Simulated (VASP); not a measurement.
Runs of VASP 6.6.1 on C. The structure is that of space group P6_3/mmc (No. 194), or close to it. The cells are those of the table. 

| cell | pressure (GPa) | largest force (eV/Å) |
| --- | --- | --- |
| a = 2.513, b = 2.513, c = 6.909 Å, angles 90.0, 90.0, 120.0°, 4 atoms | -13.2 | 0.58 |
| a = 2.425, b = 2.425, c = 6.667 Å, angles 90.0, 90.0, 120.0°, 4 atoms | 15.9 | 0.55 |
| a = 2.448, b = 2.448, c = 6.729 Å, angles 90.0, 90.0, 120.0°, 4 atoms | (a) | 0.56 |
| a = 2.492, b = 2.492, c = 6.850 Å, angles 90.0, 90.0, 120.0°, 4 atoms | -7.2 | 0.57 |

Alike in all rows: task single point; level PBE; potentials or basis VASP PAW PBE potentials, release 64 (C); no spin polarisation; k mesh 11 × 11 × 4; cutoff (eV) 600; smearing fermi-dirac 0.05 eV.

Q: Fill in the values left out.

A: (a) 7.3.

Caveats: this functional lacks dispersion, which binds layers or chains, so the pressure and a relaxed spacing across them are unreliable; the stress differs along the axes, from -21 to 2 GPa (at least some runs); the stress differs along the axes, from 3 to 22 GPa (at least some runs); the stress differs along the axes, from 3 to 9 GPa (at least some runs); the stress differs along the axes, from -12 to 2 GPa (at least some runs).

Cost: 4 timed runs behind this (PBE single point; inputs of 4 atoms) took 21 to 32 s of wall time each, on one MPI rank of Intel Xeon (Emerald Rapids) or Intel Xeon 8481C. Launch command: `mpirun -np 1 vasp_std > vasp.out`. The hosts were shared with other jobs.
